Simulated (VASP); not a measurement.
# RbTl2N (P-6m2) in VASP: further runs, part 2 of 2

VASP 6.6.1.

### 3 Single point, PBE

This run uses another cell than the first one, of 33.79 Å³/atom.

The input, INCAR:

```
SYSTEM = RbTl2N
ALGO = Normal
EDIFF = 1E-6
ENCUT = 600
GGA = PE
GGA_COMPAT = .FALSE.
ISIF = 2
ISMEAR = 0
LASPH = .TRUE.
LCHARG = .FALSE.
LREAL = .FALSE.
LWAVE = .FALSE.
NBANDS = 28
NELM = 120
PREC = Accurate
SIGMA = 0.15
```

The input, KPOINTS:

```
k-points
0
G
  3 3 4
  0 0 0
```

The input, POSCAR:

```
RbTl2N
1.0
    5.8912580914      0.0000000000      0.0000000000
   -2.9456290457      5.1019791674      0.0000000000
    0.0000000000      0.0000000000      4.4968913325
Rb Tl N
1 2 1
Direct
    0.3333333333      0.6666666667      0.0000000000
    0.0000000000      0.0000000000      0.5000000000
    0.6666666667      0.3333333333      0.0000000000
    0.6666666667      0.3333333333      0.5000000000
```

Potentials or basis: VASP PAW PBE potentials, release 64 (Rb_sv, Tl_d, N).

Run with:

```
$ cat potpaw_PBE.64/Rb_sv/POTCAR potpaw_PBE.64/Tl_d/POTCAR potpaw_PBE.64/N/POTCAR > POTCAR
$ mpirun -np 1 vasp_std > vasp.out
```

OUTCAR:

```text
SYSTEM = RbTl2N
   EDIFF = 1E-6
   ENCUT = 600
   GGA = PE
   ISIF = 2
   ISMEAR = 0
   LASPH = .TRUE.
   LREAL = .FALSE.
   NELM = 120
   PREC = Accurate

 ion  position               nearest neighbor table
   1  0.333  0.667  0.000-   3 3.40   3 3.40   3 3.40   2 4.08   2 4.08   2 4.08   2 4.08   2 4.08
                             2 4.08
   2  0.000  0.000  0.500-   1 4.08   3 4.08   1 4.08   3 4.08   1 4.08   1 4.08   3 4.08   3 4.08
                             3 4.08   3 4.08   1 4.08   1 4.08
   3  0.667  0.333  0.000-   4 2.25   4 2.25   1 3.40   1 3.40   1 3.40   2 4.08   2 4.08   2 4.08
                             2 4.08   2 4.08   2 4.08
   4  0.667  0.333  0.500-   3 2.25   3 2.25

  LATTYP: Found a hexagonal cell.
 ALAT       =     5.8912580914
 C/A-ratio  =     0.7633159612

  Lattice vectors:

 A1 = (   5.8912580914,   0.0000000000,   0.0000000000)
 A2 = (  -2.9456290457,   5.1019791674,   0.0000000000)
 A3 = (   0.0000000000,   0.0000000000,   4.4968913325)

Analysis of symmetry for initial positions (statically):
=====================================================================
 Subroutine PRICEL returns:
[... 159 lines left out ...]

 E-fermi :   3.0944     XC(G=0):  -8.1960

 val. band max:        3.0645516454   @ k =   0.0000   0.0000   0.2500
 cond. band min:       3.1993034234   @ k =   0.3333   0.3333   0.2500
 fundamental gap:      0.1347517780
 Fermi energy:         3.0943522523

 k-point     1 :       0.0000    0.0000    0.0000
  band No.  band energies     occupation
      1     -25.3931      2.00000
      2     -10.9656      2.00000
      3      -9.6425      2.00000
      4      -9.6425      2.00000
      5      -9.4458      2.00000
      6      -8.7499      2.00000
[... 268 lines left out ...]
     27       8.1101      0.00000
     28       9.1246      0.00000

------------------------ aborting loop because EDIFF is reached ----------------------------------------

  FORCE on cell =-STRESS in cart. coord.  units (eV):
  Direction    XX          YY          ZZ          XY          YZ          ZX
  --------------------------------------------------------------------------------------
  -------------------------------------------------------------------------------------
  Total       -0.0077004     -0.0077004      0.1097941      0.0000000     -0.0000000      0.0000000
  in kB       -0.0912778     -0.0912778      1.3014592      0.0000000     -0.0000000      0.0000000
  external PRESSURE =       0.3729679 kB  Pullay stress =       0.0000000 kB

 VOLUME and BASIS-vectors are now :
 -----------------------------------------------------------------------------
  energy-cutoff  :      600.00
  volume of cell :      135.16
      direct lattice vectors                 reciprocal lattice vectors
     5.891258091  0.000000000  0.000000000     0.169743030  0.098001184  0.000000000
    -2.945629046  5.101979167  0.000000000     0.000000000  0.196002368  0.000000000
     0.000000000  0.000000000  4.496891332     0.000000000  0.000000000  0.222375843

 POSITION                                       TOTAL-FORCE (eV/Angst)
 -----------------------------------------------------------------------------------
     -0.00000      3.40132      0.00000         0.000000     -0.000000      0.000000
      0.00000      0.00000      2.24845        -0.000000      0.000000      0.000000
      2.94563      1.70066      0.00000         0.000000     -0.000000      0.000000
      2.94563      1.70066      2.24845        -0.000000      0.000000      0.000000
 -----------------------------------------------------------------------------------
    total drift:                               -0.000000      0.000000      0.000000

  FREE ENERGIE OF THE ION-ELECTRON SYSTEM (eV)
  ---------------------------------------------------
  free  energy   TOTEN  =       -10.7837871531 eV

  energy  without entropy=      -10.7473839692  energy(sigma->0) =      -10.76558556
```

OSZICAR:

```text
N       E                     dE             d eps       ncg     rms          rms(c)
DAV:   1     0.242731012396E+03    0.24273E+03   -0.21401E+04   504   0.142E+03
DAV:   2    -0.704937130972E-01   -0.24280E+03   -0.23627E+03   632   0.294E+02
DAV:   3    -0.146465893122E+02   -0.14576E+02   -0.14491E+02   672   0.603E+01
DAV:   4    -0.149421308398E+02   -0.29554E+00   -0.29494E+00   708   0.775E+00
DAV:   5    -0.149467707591E+02   -0.46399E-02   -0.46398E-02   620   0.818E-01    0.136E+01
DAV:   6    -0.135371683239E+02    0.14096E+01   -0.73102E+01   632   0.229E+01    0.132E+01
DAV:   7    -0.110050811671E+02    0.25321E+01   -0.26289E+01   592   0.104E+01    0.634E+00
DAV:   8    -0.110090058448E+02   -0.39247E-02   -0.10653E+00   512   0.391E+00    0.528E+00
DAV:   9    -0.109708869857E+02    0.38119E-01   -0.37527E+00   676   0.576E+00    0.392E+00
DAV:  10    -0.108069146957E+02    0.16397E+00   -0.55037E-01   572   0.187E+00    0.160E+00
DAV:  11    -0.107838404984E+02    0.23074E-01   -0.20756E-01   560   0.119E+00    0.345E-01
DAV:  12    -0.107858699878E+02   -0.20295E-02   -0.22940E-02   548   0.441E-01    0.448E-01
DAV:  13    -0.107837690732E+02    0.21009E-02   -0.10335E-02   560   0.280E-01    0.638E-02
DAV:  14    -0.107837832498E+02   -0.14177E-04   -0.46150E-04   568   0.777E-02    0.192E-02
DAV:  15    -0.107837911294E+02   -0.78796E-05   -0.46193E-05   576   0.301E-02    0.197E-02
DAV:  16    -0.107837870163E+02    0.41131E-05   -0.24410E-05   556   0.139E-02    0.643E-03
DAV:  17    -0.107837871531E+02   -0.13685E-06   -0.18486E-06   428   0.685E-03
   1 F= -.10783787E+02 E0= -.10765586E+02  d E =-.364032E-01
```

Run time: 52 s. Hardware: 1 thread of Intel Xeon 8481C, shared host; peak memory 0.29 GiB.

Results:

```yaml
Free_energy: -10.7838 eV
Pressure: 0.0 GPa
Band_gap_on_the_k_mesh: 0.13 eV (least direct gap 0.28 eV)
```

Stress tensor (GPa, compression positive):
```
-0.01  0.00  0.00
 0.00 -0.01  0.00
 0.00  0.00  0.13
```

Levels at points of the mesh, in eV from the valence-band top:
| k point | band 16 | band 17 | band 18 | band 19 | band 20 | band 21 | band 22 | band 23 | band 24 | band 25 |
| --- | --- | --- | --- | --- | --- | --- | --- | --- | --- | --- |
| (0.00, 0.00, 0.00) | -6.35 | -3.62 | -3.21 | -2.18 | -2.18 | 1.13 | 1.13 | 2.35 | 2.85 | 2.97 |
| (0.00, 0.00, 0.50) | -7.11 | -5.74 | -1.12 | -1.12 | -0.30 | 0.95 | 0.95 | 1.58 | 1.58 | 3.04 |

Caveat: spin-orbit coupling is left out, which moves the levels of the heavy elements. A k mesh can miss the band edges.
